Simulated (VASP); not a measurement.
# LiB3Pd (I4mm) in VASP: single point with r2SCAN

Aim: the single point of LiB3Pd with r2SCAN.

All numbers are computed with VASP 6.6.1; they aren't measurements. Logs are shortened: lines on timing, memory, paths and dates and some standing lists are left out, and cuts for length are marked.

## 1. The cell of the first run

The structure is tetragonal, space group I4mm (No. 107). Conventional cell: a = 3.582 Å, b = 3.582 Å, c = 9.107 Å, α = 90.00°, β = 90.00°, γ = 90.00°. Within 2.8 Å of Li (site symmetry 4mm) lie 5 B at 2.13 to 2.14 Å and 4 Pd at 2.78 Å. Within 3.0 Å of B (site symmetry 2mm) lie 2 Li at 2.13 Å and 6 B at 2.19 to 2.53 Å and 4 Pd at 2.88 to 2.91 Å. Within 2.8 Å of B (site symmetry 4mm) lie 1 Li at 2.14 Å and 4 B at 2.19 Å and 4 Pd at 2.72 Å. Pd (site symmetry 4mm) has 13 B at 2.72 to 3.56 Å and 5 Li at 2.78 to 3.41 Å and 4 Pd at 3.58 Å within 3.6 Å.

## 2. Single point, r2SCAN, collinear spin

POSCAR reads:

```
LiB3Pd
1.0
   -3.5818187200     -3.5818187200      0.0000000000
    3.5818187200     -3.5818187200      0.0000000000
   -1.7909093600     -1.7909093600      4.5533433300
Li B Pd
2 6 2
Direct
    0.8740000000      0.5000000000      0.2520000000
    0.3740000000      0.0000000000      0.2520000000
    0.9980000000      0.2500000000      0.5040000000
    0.4980000000      0.7500000000      0.5040000000
    0.9980000000      0.7500000000      0.5040000000
    0.4980000000      0.2500000000      0.5040000000
    0.6090000000      0.0000000000      0.7820000000
    0.1090000000      0.5000000000      0.7820000000
    0.0000000000      0.0000000000      0.0000000000
    0.5000000000      0.5000000000      0.0000000000
```

INCAR.step1 reads:

```
SYSTEM = LiB3Pd
PREC     = Accurate       ! precision mode
ENCUT    = 520            ! plane-wave cutoff, eV
ISMEAR   = -5             ! smearing method
SIGMA    = 0.1            ! smearing width, eV
LREAL    = .FALSE.        ! projectors in reciprocal space
LASPH    = .TRUE.         ! aspherical terms in the spheres
NELM     = 150            ! most SCF steps
ISPIN    = 2              ! spin polarisation
MAGMOM   = 0 0 0 0 0 0 0 0 1 1 ! initial moments
LMAXMIX  = 4              ! l up to which the mixer works
GGA      = PE             ! functional
ALGO     = Normal         ! electronic algorithm
EDIFF    = 1E-4           ! SCF threshold, eV
LWAVE    = .TRUE.         ! write WAVECAR
LCHARG   = .FALSE.        ! write CHGCAR
```

INCAR.step2 reads:

```
SYSTEM = LiB3Pd
PREC     = Accurate       ! precision mode
ENCUT    = 520            ! plane-wave cutoff, eV
EDIFF    = 1E-6           ! SCF threshold, eV
ISMEAR   = -1             ! smearing method
SIGMA    = 0.1            ! smearing width, eV
LREAL    = .FALSE.        ! projectors in reciprocal space
LASPH    = .TRUE.         ! aspherical terms in the spheres
NELM     = 150            ! most SCF steps
ALGO     = Normal         ! electronic algorithm
ISIF     = 2              ! what is computed and relaxed
LWAVE    = .FALSE.        ! write WAVECAR
LCHARG   = .FALSE.        ! write CHGCAR
ISPIN    = 2              ! spin polarisation
MAGMOM   = 0 0 0 0 0 0 0 0 1 1 ! initial moments
LORBIT   = 10             ! projections on sites
LMAXMIX  = 4              ! l up to which the mixer works
METAGGA  = R2SCAN         ! meta-GGA
LMIXTAU  = .TRUE.       
ISTART   = 1
```

KPOINTS reads:

```
Automatic mesh
0
G
  4 4 4
  0 0 0
```

Potentials or basis: VASP PAW PBE potentials, release 64 (Li_sv, B, Pd).

Run with:

```
$ cat potpaw_PBE.64/Li_sv/POTCAR potpaw_PBE.64/B/POTCAR potpaw_PBE.64/Pd/POTCAR > POTCAR
$ cp INCAR.step1 INCAR
$ mpirun -np 1 vasp_std > vasp.out
$ cp INCAR.step2 INCAR
$ mpirun -np 1 vasp_std > vasp.out
```

OUTCAR:

```text
SYSTEM = LiB3Pd
   PREC = Accurate
   ENCUT = 520
   EDIFF = 1E-6
   ISMEAR = -1
   LREAL = .FALSE.
   LASPH = .TRUE.
   NELM = 150
   ISIF = 2
   ISPIN = 2
   LORBIT = 10
   METAGGA = R2SCAN
   ISTART = 1

 ion  position               nearest neighbor table
   1  0.874  0.500  0.252-   3 2.13   5 2.13   4 2.13   6 2.13   8 2.14  10 2.78   9 2.78   9 2.78
                            10 2.78
   2  0.374  0.000  0.252-   4 2.13   6 2.13   5 2.13   3 2.13   7 2.14   9 2.78  10 2.78  10 2.78
                             9 2.78
   3  0.998  0.250  0.504-   1 2.13   2 2.13
   4  0.498  0.750  0.504-   2 2.13   1 2.13
   5  0.998  0.750  0.504-   1 2.13   2 2.13
   6  0.498  0.250  0.504-   2 2.13   1 2.13
   7  0.609  0.000  0.782-   2 2.14   9 2.72  10 2.72  10 2.72   9 2.72
   8  0.109  0.500  0.782-   1 2.14   9 2.72  10 2.72   9 2.72  10 2.72
   9  0.000  0.000  0.000-   7 2.72   7 2.72   8 2.72   8 2.72   2 2.78   1 2.78   1 2.78   2 2.78

  10  0.500  0.500  0.000-   8 2.72   7 2.72   8 2.72   7 2.72   1 2.78   2 2.78   2 2.78   1 2.78

  LATTYP: Found a base centered orthorhombic cell.
 ALAT       =     5.0654566118
 B/A-ratio  =     1.7978017300
 C/A-ratio  =     1.0000000000

  Lattice vectors:

 A1 = (   1.7909093600,   1.7909093600,  -4.5533433300)
 A2 = (   1.7909093600,   1.7909093600,   4.5533433300)
 A3 = (   3.5818187200,  -3.5818187200,   0.0000000000)

Analysis of symmetry for initial positions (statically):
=====================================================================
 Subroutine PRICEL returns following result:

  LATTYP: Found a body centered tetragonal cell.
 ALAT       =     3.5818187200
 C/A-ratio  =     2.5424755890
[... 12 lines left out ...]
 Subroutine GETGRP returns: Found  4 space group operations
 (whereof  4 operations were pure point group operations)
 out of a pool of  8 trial point group operations.

The static configuration has the point symmetry C_2v.

Analysis of symmetry for dynamics (positions and initial velocities):
=====================================================================
 Subroutine PRICEL returns following result:

  LATTYP: Found a body centered tetragonal cell.
 ALAT       =     3.5818187200
 C/A-ratio  =     2.5424755890
[... 12 lines left out ...]
 Subroutine GETGRP returns: Found  4 space group operations
 (whereof  4 operations were pure point group operations)
 out of a pool of  8 trial point group operations.

The dynamic configuration has the point symmetry C_2v.

Analysis of structural, dynamic, and magnetic symmetry:
=====================================================================
 Subroutine PRICEL returns following result:

  LATTYP: Found a body centered tetragonal cell.
 ALAT       =     3.5818187200
 C/A-ratio  =     2.5424755890
[... 12 lines left out ...]
 Subroutine GETGRP returns: Found  4 space group operations
 (whereof  4 operations were pure point group operations)
 out of a pool of  8 trial point group operations.

The overall configuration has the point symmetry C_2v.

 Subroutine INISYM returns: Found  4 space group operations
 (whereof  4 operations are pure point group operations),
 and found     2 'primitive' translations

----------------------------------------------------------------------------------------

                                     Primitive cell

  volume of cell :      58.4168

  direct lattice vectors                    reciprocal lattice vectors
    -1.790909360  1.790909360 -4.553343330    -0.279187775  0.000000000 -0.109809422
     1.790909360 -1.790909360 -4.553343330     0.000000000 -0.279187775 -0.109809422
    -1.790909360 -1.790909360  4.553343330    -0.279187775 -0.279187775  0.000000000

  length of vectors
     5.210340503  5.210340503  5.210340503     0.300006538  0.300006538  0.394831138

  position of ions in fractional coordinates (direct lattice)
     0.374000000  0.374000000  0.000000000
     0.748000000  0.248000000  0.500000000
     0.248000000  0.748000000  0.500000000
     0.609000000  0.609000000  1.000000000
     0.000000000  1.000000000  1.000000000

  ion indices of the primitive-cell ions
   primitive index   ion index
                 1           1
[... 62 lines left out ...]
 SYSTEM =  LiB3Pd
   PREC   = accura    normal or accurate (medium, high low for compatibility)
   ISTART =      1    job   : 0-new  1-cont  2-samecut
   ICHARG =      0    charge: 1-file 2-atom 10-const
   ISPIN  =      2    spin polarized calculation?
   LNONCOLLINEAR =      F non collinear calculations
   LSORBIT =      F    spin-orbit coupling
   LASPH  =      T    aspherical Exc in radial PAW
   ENCUT  =  520.0 eV  38.22 Ry    6.18 a.u.   9.42  9.42  9.69*2*pi/ulx,y,z
   NELM   =    150;   NELMIN=  2; NELMDL=  0     # of ELM steps
   EDIFF  = 0.1E-05   stopping-criterion for ELM
   LREAL  =      F    real-space projection
   EDIFFG = 0.1E-04   stopping-criterion for IOM
   NSW    =      0    number of steps for IOM
   IBRION =     -1    ionic relax: 0-MD 1-quasi-New 2-CG
   NFREE  =      0    steps in history (QN), initial steepest desc. (CG)
   ISIF   =      2    stress and relaxation
   ISYM   =      2    0-nonsym 1-usesym 2-fastsym
   POTIM  = 0.5000    time-step for ionic-motion
   TEBEG  =    0.0;   TEEND  =   0.0 temperature during run
   PSTRESS=    0.0 pullay stress
   NELECT =      44.0000    total number of electrons
   NUPDOWN=      -1.0000    fix difference up-down
   EMIN   =  10.00;   EMAX   =-10.00  energy-range for DOS
   EFERMI =   0.00;   METHOD = LEGACY
   ISMEAR =    -1;   SIGMA  =   0.10  broadening in eV -4-tet -1-fermi 0-gaus
   EFERMI_NEDOS =   21; number of points for ismear=-14 and -15
   IALGO  =     38    algorithm
   IMIX   =      4    mixing-type and parameters
     AMIX     =   0.40;   BMIX     =  1.00
     AMIX_MAG =   1.60;   BMIX_MAG =  1.00
  volume/ion in A,a.u.               =      11.68        78.84
  Fermi-wavevector in a.u.,A,eV,Ry     =   1.182233  2.234097 19.016531  1.397676
  Thomas-Fermi vector in A             =   2.318491
   LORBIT       =     10    0 simple, 1 ext, 2 COOP (PROOUT), +10 PAW based schemes
   METAGGA = R2SCAN    functional components
   LHFCALC =     F    Hartree Fock is set to
   AEXX    =    0.0000 exact exchange contribution
   IVDW    =     0    specifies the selected vdW correction
   LEPSILON=     F    determine dielectric tensor
   LRPA    =     F    only Hartree local field effects (RPA)
 spin polarized calculation
  energy-cutoff  :      520.00
  volume of cell :      116.83
 maximum number of plane-waves:      3168
 NGX is ok and might be reduce to    40

 number of electron      43.9999996 magnetization      -0.0000076

 number of electron      43.9999996 magnetization       0.0000009

 Free energy of the ion-electron system (eV)
  ---------------------------------------------------
  ext. energy  EPLUGINS =         0.00000000
  ---------------------------------------------------
  free energy    TOTEN  =       -81.68416689 eV

  energy without entropy =      -81.51682845  energy(sigma->0) =      -81.60049767

 E-fermi :   4.9200     XC(G=0): -11.5138

 val. band max:        4.8909753180   @ k =   0.5000   0.2500   0.2500
 cond. band min:       4.9339011165   @ k =   0.5000   0.5000   0.2500
 fundamental gap:      0.0429257984
 Fermi energy:         4.9200447931

 spin component 1

 k-point     1 :       0.0000    0.0000    0.0000
  band No.  band energies     occupation
      1     -41.6825      1.00000
      2     -41.6796      1.00000
      3      -6.8109      1.00000
      4      -2.9216      1.00000
      5      -2.1292      1.00000
      6      -2.0499      1.00000
[... 661 lines left out ...]
     28       8.5768      0.00000
     29       9.9349      0.00000
 Fermi energy:         4.9200447931

 spin component 2

 k-point     1 :       0.0000    0.0000    0.0000
  band No.  band energies     occupation
      1     -41.6825      1.00000
      2     -41.6796      1.00000
      3      -6.8109      1.00000
      4      -2.9216      1.00000
      5      -2.1292      1.00000
      6      -2.0499      1.00000
[... 661 lines left out ...]
     28       8.5768      0.00000
     29       9.9349      0.00000

------------------------ aborting loop because EDIFF is reached ----------------------------------------

  FORCE on cell =-STRESS in cart. coord.  units (eV):
  Direction    XX          YY          ZZ          XY          YZ          ZX
  --------------------------------------------------------------------------------------
  -------------------------------------------------------------------------------------
  Total      -21.1574435    -21.1574435     -6.4056412     -0.1708505      0.0000000      0.0000000
  in kB     -290.1390430   -290.1390430    -87.8426829     -2.3429299      0.0000000      0.0000000
  external PRESSURE =    -222.7069229 kB  Pullay stress =       0.0000000 kB

 VOLUME and BASIS-vectors are now :
 -----------------------------------------------------------------------------
  energy-cutoff  :      520.00
  volume of cell :      116.83
      direct lattice vectors                 reciprocal lattice vectors
    -3.581818720 -3.581818720  0.000000000    -0.139593888 -0.139593888 -0.109809422
     3.581818720 -3.581818720  0.000000000     0.139593888 -0.139593888  0.000000000
    -1.790909360 -1.790909360  4.553343330     0.000000000  0.000000000  0.219618844

 POSITION                                       TOTAL-FORCE (eV/Angst)
 -----------------------------------------------------------------------------------
     -1.79091     -5.37273      1.14744         0.000000      0.000000     -0.912026
     -1.79091     -1.79091      1.14744         0.000000      0.000000     -0.912026
     -3.58182     -5.37273      2.29489         0.000000      0.000000      2.116117
      0.00000     -5.37273      2.29489         0.000000      0.000000      2.116117
     -1.79091     -7.16364      2.29489         0.000000      0.000000      2.116117
     -1.79091     -3.58182      2.29489         0.000000      0.000000      2.116117
     -3.58182     -3.58182      3.56071        -0.000000     -0.000000     -2.848217
      0.00000     -3.58182      3.56071        -0.000000     -0.000000     -2.848217
      0.00000      0.00000      0.00000         0.000000      0.000000     -0.471991
      0.00000     -3.58182      0.00000         0.000000      0.000000     -0.471991
 -----------------------------------------------------------------------------------
    total drift:                               -0.000000     -0.000000      0.074950

  FREE ENERGIE OF THE ION-ELECTRON SYSTEM (eV)
  ---------------------------------------------------
  free  energy   TOTEN  =       -81.6841668882 eV

  energy  without entropy=      -81.5168284461  energy(sigma->0) =      -81.60049767

 total charge

# of ion       s       p       d       tot
------------------------------------------
    1        2.048   0.053   0.000   2.101
    2        2.048   0.053   0.000   2.101
    3        0.730   0.729   0.000   1.459
    4        0.730   0.729   0.000   1.459
    5        0.730   0.729   0.000   1.459
    6        0.730   0.729   0.000   1.459
    7        0.704   0.783   0.000   1.487
    8        0.704   0.783   0.000   1.487
    9        0.321   0.273   8.533   9.127
   10        0.321   0.273   8.533   9.127
--------------------------------------------------
tot          9.064   5.134  17.066  31.265

 magnetization (x)

# of ion       s       p       d       tot
------------------------------------------
    1       -0.000  -0.000   0.000  -0.000
    2       -0.000  -0.000   0.000  -0.000
    3        0.000   0.000   0.000   0.000
    4        0.000   0.000   0.000   0.000
    5        0.000   0.000   0.000   0.000
    6        0.000   0.000   0.000   0.000
    7        0.000   0.000   0.000   0.000
    8        0.000   0.000   0.000   0.000
    9       -0.000   0.000   0.000   0.000
   10       -0.000   0.000   0.000   0.000
--------------------------------------------------
tot          0.000   0.000   0.000   0.000
```

It took 6.3 min on 1 thread of Intel Xeon Platinum 8488C (Sapphire Rapids), shared host; peak memory 0.38 GiB.

What came out:

```yaml
Free_energy: -81.6842 eV
Largest_force: 2.848 eV/Å
Band_gap_on_the_k_mesh: zero (filled and empty bands overlap)
Net_moment: 0.00 μB per cell
Valence_electrons_inside_the_program's_atomic_spheres: Li 2.10; B 1.46, 1.49 (each value once); Pd 9.13
```

Forces in eV/Å, atoms in the order of the input:
```
Li   0.000  0.000 -0.912
Li   0.000  0.000 -0.912
B    0.000  0.000  2.116
B    0.000  0.000  2.116
B    0.000  0.000  2.116
B    0.000  0.000  2.116
B    0.000  0.000 -2.848
B    0.000  0.000 -2.848
Pd   0.000  0.000 -0.472
Pd   0.000  0.000 -0.472
```

Levels at points of the mesh, in eV from the Fermi level:
Spin up:
| k point | band 20 | band 21 | band 22 | band 23 | band 24 | band 25 |
| --- | --- | --- | --- | --- | --- | --- |
| (0.00, 0.00, 0.00) | -1.15 | -0.63 | -0.57 | -0.57 | 0.54 | 1.32 |
| (0.50, 0.00, 0.00) | -1.57 | 0.47 | 0.47 | 0.68 | 0.68 | 0.75 |
| (0.00, 0.50, 0.00) | -1.06 | -0.48 | -0.48 | -0.22 | -0.22 | 0.73 |
| (0.50, 0.50, 0.00) | -0.61 | -0.09 | -0.09 | 0.21 | 0.21 | 1.32 |
| (0.00, 0.00, 0.50) | -1.48 | -1.27 | -0.22 | 0.54 | 1.31 | 1.43 |
| (0.00, 0.50, 0.50) | -2.02 | 0.32 | 0.32 | 1.26 | 1.26 | 1.59 |
Spin down:
| k point | band 19 | band 20 | band 21 | band 22 | band 23 | band 24 | band 25 | band 26 |
| --- | --- | --- | --- | --- | --- | --- | --- | --- |
| (0.00, 0.00, 0.00) | -1.28 | -1.15 | -0.63 | -0.57 | -0.57 | 0.54 | 1.32 | 2.32 |
| (0.50, 0.00, 0.00) | -1.57 | -1.57 | 0.47 | 0.47 | 0.68 | 0.68 | 0.75 | 0.75 |
| (0.00, 0.50, 0.00) | -1.06 | -1.06 | -0.48 | -0.48 | -0.22 | -0.22 | 0.73 | 0.73 |
| (0.50, 0.50, 0.00) | -0.61 | -0.61 | -0.09 | -0.09 | 0.21 | 0.21 | 1.32 | 1.32 |
| (0.00, 0.00, 0.50) | -1.67 | -1.48 | -1.27 | -0.22 | 0.54 | 1.31 | 1.43 | 2.92 |
| (0.00, 0.50, 0.50) | -2.02 | -2.02 | 0.32 | 0.32 | 1.26 | 1.26 | 1.59 | 1.59 |

Caveat: the cutoff is under 1.25 times the usual one of these potentials, so pressure, stress and relaxed cells hold a basis-set (Pulay) error; the PAW data sets were made with another functional, which shifts forces and pressure a little.

The gap in the log of VASP goes by the Fermi energy; the results here count the filled bands.